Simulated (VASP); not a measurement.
# AgCl (Pm-3m) in VASP: settings compared, part 2 of 2

VASP 6.6.1. Earlier steps stand in the parts before.

## (4) Relaxation of cell and atoms, r2SCAN

The input, POSCAR:

```
AgCl
1.0
    3.4308425132      0.0000000000      0.0000000000
    0.0000000000      3.4308425132      0.0000000000
    0.0000000000      0.0000000000      3.4308425132
Ag Cl
1 1
Direct
    0.0000000000      0.0000000000      0.0000000000
    0.5000000000      0.5000000000      0.5000000000
```

The input, INCAR.step1:

```
PREC     = Accurate       # precision mode
ENCUT    = 600            # plane-wave cutoff, eV
ISMEAR   = -1             # smearing method
SIGMA    = 0.02           # smearing width, eV
LREAL    = F              # projectors in reciprocal space
LASPH    = T              # aspherical terms in the spheres
NELM     = 60             # most SCF steps
GGA      = PE             # functional
ALGO     = Normal         # electronic algorithm
EDIFF    = 1E-4           # SCF threshold, eV
LWAVE    = T              # write WAVECAR
LCHARG   = F              # write CHGCAR
```

The input, INCAR.step2:

```
PREC     = Accurate       # precision mode
ENCUT    = 600            # plane-wave cutoff, eV
EDIFF    = 1E-6           # SCF threshold, eV
ISMEAR   = -1             # smearing method
SIGMA    = 0.02           # smearing width, eV
LREAL    = F              # projectors in reciprocal space
LASPH    = T              # aspherical terms in the spheres
NELM     = 60             # most SCF steps
ALGO     = Normal         # electronic algorithm
ISIF     = 3              # what is computed and relaxed
LWAVE    = F              # write WAVECAR
LCHARG   = F              # write CHGCAR
METAGGA  = R2SCAN         # meta-GGA
LMIXTAU  = T            
IBRION   = 2              # ionic algorithm
NSW      = 80             # ionic steps
EDIFFG   = -0.005         # ionic threshold
ISTART   = 1
```

The input, KPOINTS:

```
regular mesh
0
Gamma
  6 6 6
```

Potentials or basis: VASP PAW PBE potentials, release 64 (Ag, Cl).

Started as:

```console
$ cat potpaw_PBE.64/Ag/POTCAR potpaw_PBE.64/Cl/POTCAR > POTCAR
$ cp INCAR.step1 INCAR
$ mpirun -np 1 vasp_std > vasp.out
$ cp INCAR.step2 INCAR
$ mpirun -np 1 vasp_std > vasp.out
```

OUTCAR:

```text
PREC = Accurate
   ENCUT = 600
   EDIFF = 1E-6
   ISMEAR = -1
   LREAL = F
   LASPH = T
   NELM = 60
   ISIF = 3
   METAGGA = R2SCAN
   IBRION = 2
   NSW = 80
   EDIFFG = -0.005
   ISTART = 1

 ion  position               nearest neighbor table
   1  0.000  0.000  0.000-   2 2.97   2 2.97   2 2.97   2 2.97   2 2.97   2 2.97   2 2.97   2 2.97

   2  0.500  0.500  0.500-   1 2.97   1 2.97   1 2.97   1 2.97   1 2.97   1 2.97   1 2.97   1 2.97

  LATTYP: Found a simple cubic cell.
 ALAT       =     3.4308425132

  Lattice vectors:

 A1 = (   3.4308425132,   0.0000000000,   0.0000000000)
 A2 = (   0.0000000000,   3.4308425132,   0.0000000000)
 A3 = (   0.0000000000,   0.0000000000,   3.4308425132)

Analysis of symmetry for initial positions (statically):
=====================================================================
 Subroutine PRICEL returns:
 Original cell was already a primitive cell.

 Routine SETGRP: Setting up the symmetry group for a
 simple cubic supercell.

 Subroutine GETGRP returns: Found 48 space group operations
 (whereof 48 operations were pure point group operations)
 out of a pool of 48 trial point group operations.

The static configuration has the point symmetry O_h .

Analysis of symmetry for dynamics (positions and initial velocities):
=====================================================================
 Subroutine PRICEL returns:
 Original cell was already a primitive cell.

 Routine SETGRP: Setting up the symmetry group for a
 simple cubic supercell.

 Subroutine GETGRP returns: Found 48 space group operations
 (whereof 48 operations were pure point group operations)
 out of a pool of 48 trial point group operations.

The dynamic configuration has the point symmetry O_h .

 Subroutine INISYM returns: Found 48 space group operations
 (whereof 48 operations are pure point group operations),
 and found     1 'primitive' translations

----------------------------------------------------------------------------------------

                                     Primitive cell

  volume of cell :      40.3834

  direct lattice vectors                    reciprocal lattice vectors
     3.430842513  0.000000000  0.000000000     0.291473595  0.000000000  0.000000000
     0.000000000  3.430842513  0.000000000     0.000000000  0.291473595  0.000000000
     0.000000000  0.000000000  3.430842513     0.000000000  0.000000000  0.291473595

  length of vectors
     3.430842513  3.430842513  3.430842513     0.291473595  0.291473595  0.291473595

  position of ions in fractional coordinates (direct lattice)
     0.000000000  0.000000000  0.000000000
     0.500000000  0.500000000  0.500000000

  ion indices of the primitive-cell ions
   primitive index   ion index
                 1           1
                 2           2

----------------------------------------------------------------------------------------

 KPOINTS: regular mesh

Automatic generation of k-mesh.
 Grid dimensions read from file:
 generate k-points for:    6    6    6

 Generating k-lattice:

  Cartesian coordinates                     Fractional coordinates (reciprocal lattice)
     0.048578932  0.000000000  0.000000000     0.166666667  0.000000000  0.000000000
     0.000000000  0.048578932  0.000000000     0.000000000  0.166666667  0.000000000
     0.000000000  0.000000000  0.048578932     0.000000000  0.000000000  0.166666667

  Length of vectors
     0.048578932  0.048578932  0.048578932

  Shift w.r.t. Gamma in fractional coordinates (k-lattice)
     0.000000000  0.000000000  0.000000000

 Subroutine IBZKPT returns following result:
 ===========================================

 Found     20 irreducible k-points:

 Following reciprocal coordinates:
            Coordinates               Weight
  0.000000  0.000000  0.000000      1.000000
  0.166667  0.000000  0.000000      6.000000
  0.333333  0.000000  0.000000      6.000000
  0.500000  0.000000  0.000000      3.000000
  0.166667  0.166667  0.000000     12.000000
  0.333333  0.166667  0.000000     24.000000
[... 12 lines left out ...]
  0.500000  0.500000  0.333333      6.000000
  0.500000  0.500000  0.500000      1.000000
   k-points           NKPTS =     20   k-points in BZ     NKDIM =     20   number of bands    NBANDS=     13
   number of dos      NEDOS =    301   number of ions     NIONS =      2
   total plane-waves  NPLWV =  21952
   dimension x,y,z NGX =    28 NGY =   28 NGZ =   28
   dimension x,y,z NGXF=    56 NGYF=   56 NGZF=   56
   ions per type =               1   1
   NGX,Y,Z   is equivalent  to a cutoff of  13.57, 13.57, 13.57 a.u.
   NGXF,Y,Z  is equivalent  to a cutoff of  27.14, 27.14, 27.14 a.u.
 SYSTEM =  unknown system
   PREC   = accura    normal or accurate (medium, high low for compatibility)
   ISTART =      1    job   : 0-new  1-cont  2-samecut
   ICHARG =      0    charge: 1-file 2-atom 10-const
   ISPIN  =      1    spin polarized calculation?
   LNONCOLLINEAR =      F non collinear calculations
   LSORBIT =      F    spin-orbit coupling
   LASPH  =      T    aspherical Exc in radial PAW
   ENCUT  =  600.0 eV  44.10 Ry    6.64 a.u.   6.85  6.85  6.85*2*pi/ulx,y,z
   NELM   =     60;   NELMIN=  2; NELMDL=  0     # of ELM steps
   EDIFF  = 0.1E-05   stopping-criterion for ELM
   LREAL  =      F    real-space projection
   EDIFFG = -.5E-02   stopping-criterion for IOM
   NSW    =     80    number of steps for IOM
   IBRION =      2    ionic relax: 0-MD 1-quasi-New 2-CG
   NFREE  =      1    steps in history (QN), initial steepest desc. (CG)
   ISIF   =      3    stress and relaxation
   ISYM   =      2    0-nonsym 1-usesym 2-fastsym
   POTIM  = 0.5000    time-step for ionic-motion
   TEBEG  =    0.0;   TEEND  =   0.0 temperature during run
   PSTRESS=    0.0 pullay stress
   NELECT =      18.0000    total number of electrons
   NUPDOWN=      -1.0000    fix difference up-down
   EMIN   =  10.00;   EMAX   =-10.00  energy-range for DOS
   EFERMI =   0.00;   METHOD = LEGACY
   ISMEAR =    -1;   SIGMA  =   0.02  broadening in eV -4-tet -1-fermi 0-gaus
   EFERMI_NEDOS =   21; number of points for ismear=-14 and -15
   IALGO  =     38    algorithm
   IMIX   =      4    mixing-type and parameters
     AMIX     =   0.40;   BMIX     =  1.00
     AMIX_MAG =   1.60;   BMIX_MAG =  1.00
  volume/ion in A,a.u.               =      20.19       136.26
  Fermi-wavevector in a.u.,A,eV,Ry     =   1.250542  2.363181 21.277537  1.563855
  Thomas-Fermi vector in A             =   2.384531
   LORBIT       =      0    0 simple, 1 ext, 2 COOP (PROOUT), +10 PAW based schemes
   METAGGA = R2SCAN    functional components
   LHFCALC =     F    Hartree Fock is set to
   AEXX    =    0.0000 exact exchange contribution
   IVDW    =     0    specifies the selected vdW correction
   LEPSILON=     F    determine dielectric tensor
   LRPA    =     F    only Hartree local field effects (RPA)
 conjugate gradient relaxation of ions
 non-spin polarized calculation
  energy-cutoff  :      600.00
  volume of cell :       40.38
 maximum number of plane-waves:      1376
 NGX is ok and might be reduce to    28

--------------------------------------- Ionic step        1  -------------------------------------------

 number of electron      18.0000003 magnetization

 Free energy of the ion-electron system (eV)
  ---------------------------------------------------
  ext. energy  EPLUGINS =         0.00000000
  ---------------------------------------------------
  free energy    TOTEN  =       -28.39351848 eV

  energy without entropy =      -28.39351848  energy(sigma->0) =      -28.39351848

------------------------ aborting loop because EDIFF is reached ----------------------------------------

  FORCE on cell =-STRESS in cart. coord.  units (eV):
  Direction    XX          YY          ZZ          XY          YZ          ZX
  --------------------------------------------------------------------------------------
  -------------------------------------------------------------------------------------
  Total       -0.4309661     -0.4309661     -0.4309661     -0.0000000      0.0000000     -0.0000000
  in kB      -17.0982362    -17.0982362    -17.0982362     -0.0000000      0.0000000     -0.0000000
  external PRESSURE =     -17.0982362 kB  Pullay stress =       0.0000000 kB
[... 57 lines left out ...]
  energy  without entropy=      -28.4005739637  energy(sigma->0) =      -28.40057396

--------------------------------------- Ionic step        3  -------------------------------------------

 number of electron      18.0000002 magnetization

 Free energy of the ion-electron system (eV)
  ---------------------------------------------------
  ext. energy  EPLUGINS =         0.00000000
  ---------------------------------------------------
  free energy    TOTEN  =       -28.40057899 eV

  energy without entropy =      -28.40057899  energy(sigma->0) =      -28.40057899

 E-fermi :   4.4526     XC(G=0): -11.0698

 val. band max:        4.0257112292   @ k =   0.5000   0.0000   0.0000
 cond. band min:       5.2131883990   @ k =   0.0000   0.0000   0.0000
 fundamental gap:      1.1874771698
 Fermi energy:         4.4526462080

 k-point     1 :       0.0000    0.0000    0.0000
  band No.  band energies     occupation
      1     -11.3762      2.00000
      2       1.1886      2.00000
      3       1.1886      2.00000
      4       2.1813      2.00000
      5       2.1813      2.00000
      6       2.1813      2.00000
      7       2.3498      2.00000
      8       2.3498      2.00000
      9       2.3498      2.00000
     10       5.2132      0.00000
     11      13.9918      0.00000
     12      13.9918      0.00000
     13      18.9406      0.00000
[... 331 lines left out ...]
  FREE ENERGIE OF THE ION-ELECTRON SYSTEM (eV)
  ---------------------------------------------------
  free  energy   TOTEN  =       -28.4005789886 eV

  energy  without entropy=      -28.4005789886  energy(sigma->0) =      -28.40057899

 reached required accuracy - stopping structural energy minimisation
```

Run time: 1.7 min. Hardware: 1 thread of AMD EPYC 9755, shared host; peak memory 0.14 GiB.

Results:

```yaml
Free_energy: -28.4006 eV
Relaxed_volume: 19.55 Å³/atom
Relaxed_cell: a = 3.394 Å, b = 3.394 Å, c = 3.394 Å, α = 90.00°, β = 90.00°, γ = 90.00°
Space_group_after_relaxing_to_0.1_Å: Pm-3m (No. 221)
Energy_gained_by_relaxing: 3.5 meV/atom
Ionic_steps: 3
Pressure_after_relaxing: 0.0 GPa
Band_gap_on_the_k_mesh: 1.19 eV (least direct gap 2.86 eV)
```

The path:
```csv
step,energy change (eV),largest force (eV/Å),pressure (GPa),volume (Å³)
1,0.0000,0.0000,-1.71,40.38
2,-0.0071,0.0000,-0.05,39.14
3,-0.0071,0.0000,0.00,39.11
```

Final structure:
```
CELL_PARAMETERS angstrom
3.39428 0.00000 0.00000
0.00000 3.39428 0.00000
0.00000 0.00000 3.39428
ATOMIC_POSITIONS crystal
Ag 0.00000 0.00000 0.00000
Cl 0.50000 0.50000 0.50000
```

Caveat: the structure was generated, so it needn't be the stable form of AgCl; the PAW data sets were made with another functional, which shifts forces and pressure a little. A k mesh can miss the band edges.

## (5) Overview

```tsv
level	potentials or basis	gap on the mesh (eV)	pressure (GPa)	relaxed volume (Å³/atom)
PBEsol	VASP PAW PBE potentials, release 64 (Ag, Cl)	0.45	0.0	18.48
LDA	VASP PAW LDA potentials, release 64 (Ag, Cl)	0.40	0.0	17.62
r2SCAN	VASP PAW PBE potentials, release 64 (Ag, Cl)	1.19	0.0	19.55
```

Alike in all rows: task relaxation of cell and atoms; no spin polarisation; cell relaxed; k mesh 6 × 6 × 6; cutoff (eV) 600; smearing fermi-dirac 0.02 eV.

Caveats: the structure was generated, so it needn't be the stable form of AgCl; semilocal functionals underestimate gaps, and a narrow one can read as zero (at least some runs); the PAW data sets were made with another functional, which shifts forces and pressure a little (at least some runs).

Absolute energies hang on the potentials; compare differences alone.
